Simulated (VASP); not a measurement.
Be5Te2:

```xyz
7
Lattice="3.9708 0.0000 0.0000 -1.9854 3.4388 0.0000 0.0000 0.0000 7.9778" Properties=species:S:1:pos:R:3 pbc="T T T"
Be    1.9854    0.0000    0.0000
Be   -0.9927    1.7194    0.0000
Be    0.9927    1.7194    0.0000
Be    0.0000    2.2925    3.5113
Be    1.9854    1.1463    4.4666
Te    0.0000    0.0000    1.2556
Te    0.0000    0.0000    6.7222
```

The cell was generated, and may not be a known phase.

| Quantity | Value |
| --- | --- |
| Program | VASP 6.6.1 |
| Task | relaxation of cell and atoms |
| Functional | PBE |
| Potentials or basis | VASP PAW PBE potentials, release 64 (Be, Te) |
| Cutoff | 600 eV |
| k mesh | 5 × 5 × 2 |
| Occupations | gaussian, width 0.2 eV |
| Spin | no spin polarisation |

At the start: pressure 26.5 GPa; volume 15.56 Å³/atom.

How do energy, volume and symmetry change on relaxing?

Over 14 steps the energy falls by 842.6 meV/atom and the volume is 15.84 Å³/atom (+1.8 %); space group P-3m1 (No. 164, to 0.1 Å) before and after.

Step by step:
```csv
step,energy change (eV),largest force (eV/Å),pressure (GPa),volume (Å³)
1,0.0000,11.9222,26.52,108.93
2,-3.9265,0.4863,-9.55,154.46
3,-5.0824,0.5467,-4.59,133.62
4,-5.0948,0.6939,-4.15,132.62
5,-5.0996,0.9227,-3.49,131.24
6,-5.2897,0.8623,-1.93,124.81
7,-5.4224,0.8786,1.57,114.61
8,-5.5732,0.8360,1.69,112.48
9,-5.8258,0.3248,3.44,106.07
10,-5.8926,0.1392,0.54,110.40
11,-5.8955,0.0962,-0.19,111.62
12,-5.8955,0.1001,-0.12,111.51
13,-5.8966,0.0810,-0.07,111.35
14,-5.8980,0.0242,0.09,110.88
```

Final structure:
```xyz
7
Lattice="4.0596 0.0000 0.0000 -2.0298 3.5157 0.0000 0.0000 0.0000 7.7688" Properties=species:S:1:pos:R:3 pbc="T T T"
Be    2.0298    0.0000    0.0000
Be   -1.0149    1.7578    0.0000
Be    1.0149    1.7578    0.0000
Be    0.0000    2.3438    3.4622
Be    2.0298    1.1719    4.3066
Te    0.0000    0.0000    1.8938
Te    0.0000    0.0000    5.8750
```

Caveat: the k points lie up to 0.40 Å⁻¹ apart in the final cell, too coarse for converged energies and pressures of a metal.

The PBE cell relaxation behind this (7 atoms in its input) took 6.6 min of wall time on one MPI rank of Intel Xeon 8481C. The command was `mpirun -np 1 vasp_std > vasp.out`. The host was shared, so the time is rough.
